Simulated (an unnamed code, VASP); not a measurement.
## One calculation of MgSe, two programs

The input INCAR:

```
PREC = Accurate ; ENCUT = 600
EDIFF = 1E-6 ; ISMEAR = 0
SIGMA = 0.02 ; LREAL = F
LASPH = T ; NELM = 120
ALGO = Normal ; ISIF = 2
LWAVE = F ; LCHARG = F
GGA = CA ; NBANDS = 11
GGA_COMPAT = F
```

KPOINTS

```
Automatic mesh
0
Gamma
  10 10 10
```

The input POSCAR:

```
MgSe
1.0
    0.0000000000      2.6958605979      2.6958605979
    2.6958605979      0.0000000000      2.6958605979
    2.6958605979      2.6958605979      0.0000000000
Mg Se
1 1
Direct
    0.0000000000      0.0000000000      0.0000000000
    0.5000000000      0.5000000000      0.5000000000
```

Input for the unnamed code:

```yaml
crystal:
  lattice:
    - [0.0, 2.6958605979, 2.6958605979]
    - [2.6958605979, 0.0, 2.6958605979]
    - [2.6958605979, 2.6958605979, 0.0]
  atoms:
    - { symbol: Mg, position: [0.0, 0.0, 0.0] }
    - { symbol: Se, position: [0.5, 0.5, 0.5] }
basis:
  ecutwfc: 420
kpoints:
  mp_grid: { grid: [10, 10, 10] }
  band_path:
    path:
      - [[0.0, 0.0, 0.0], [0.5, 0.0, 0.5], [0.625, 0.25, 0.625]]
      - [[0.375, 0.375, 0.75], [0.0, 0.0, 0.0], [0.5, 0.5, 0.5], [0.5, 0.25, 0.75], [0.5, 0.0, 0.5]]
    npoints: 10
hamiltonian:
  xc: lda
  pseudopotentials: { kind: paw, paw: { folder: soft_1 } }
scf:
  occupations: { method: gaussian, width: 0.02 }
  n_extra_bands: 7
output:
  forces: true
  stress: true
  eigenvalues: true
```

Alike in both runs: task single point; functional LDA; k mesh 10 × 10 × 10; occupations gaussian, width 0.02 eV; no spin polarisation.

|  | VASP | unnamed code |
| --- | --- | --- |
| version | VASP 6.6.1 | unnamed code |
| potentials or method | VASP PAW LDA potentials, release 64 (Mg, Se), cutoff 600 eV | scalar-relativistic, plane waves, PAW |
| valence electrons in the cell | 8 | 26 |

The unnamed code gave:

| Quantity | Value |
| --- | --- |
| gap on the k mesh at the Fermi level (eV) | 1.72 |
| least direct gap on the mesh (eV) | 2.60 |
| pressure (GPa) | 0.0 |

Task: Which values does VASP return?

Result: gap on the k mesh at the Fermi level (eV): 1.70; least direct gap on the mesh (eV): 2.62; pressure (GPa): -0.3.

LDA's correlation is that of Perdew and Zunger in VASP and of Perdew and Wang (1992) in the unnamed code. VASP's potentials hold 8 valence electrons a cell and the unnamed code's 26, so a difference there can come from the potentials and not from the codes.

Run times:

- unnamed code: 1.1 s of wall time on 4 threads of an Arm Neoverse V2, started by `dft run input.yaml --threads 4 --pin off --max-ram 12288MiB --backend cpu --events-out ev --progress --plain --runs-dir out`.

Each run was timed once on a host shared with other jobs, which can slow it. A time includes anything else that the run computed. The unnamed code was a development build. These times show the scale of the cost.
